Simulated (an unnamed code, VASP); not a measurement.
**One calculation of SnO2, two programs**

```
Sn O
1.0
     4.96393    0.00000    0.00000
     0.00000    4.96394    0.00000
     0.00000    0.00000    3.06274
Sn O
2 4
Direct
  0.50000 0.50000 0.50000
  0.00000 0.00000 0.00000
  0.27728 0.27734 0.00000
  0.77728 0.22266 0.50000
  0.22272 0.77734 0.50000
  0.72272 0.72266 0.00000
```

Alike in both runs: task single point; functional PBE; k mesh 6 × 6 × 8; occupations gaussian, width 0.05 eV; no spin polarisation.

|  | VASP | unnamed code |
| --- | --- | --- |
| version | VASP 6.6.1 | unnamed code |
| potentials or method | VASP PAW PBE potentials, release 64 (Sn_d, O) | scalar-relativistic, plane waves, PAW |
| plane-wave cutoff (eV) | 520 | 520 |
| valence electrons in the cell | 52 | 52 |

```tsv
	VASP	unnamed code	unnamed code less VASP
gap on the k mesh at the Fermi level (eV)	0.11	0.11	-0.001
least direct gap on the mesh (eV)	0.29	0.27	-0.016
pressure (GPa)	2.9	2.4	-0.55
traceless stress, the component that is largest in VASP (GPa)	8.53	8.70	+0.167
rms of the force components (eV/Å)	1.505	1.491	-0.0144
```

Atom by atom the forces differ by 0.014 eV/Å (rms over components). The functional is the same, so the differences come from potentials, cutoffs and numerics.

Time and hardware:

- unnamed code: 2.8 s of wall time on 2 threads of an AMD EPYC 9R45 (Zen 5), started by `dft run input.yaml --threads 2 --pin off --max-ram 4096MiB --backend cpu --events-out ev --progress --plain --runs-dir out`.

Each run was timed once on a host shared with other jobs, which can slow it. A time includes anything else that the run computed. The unnamed code was a development build. These times show the scale of the cost.
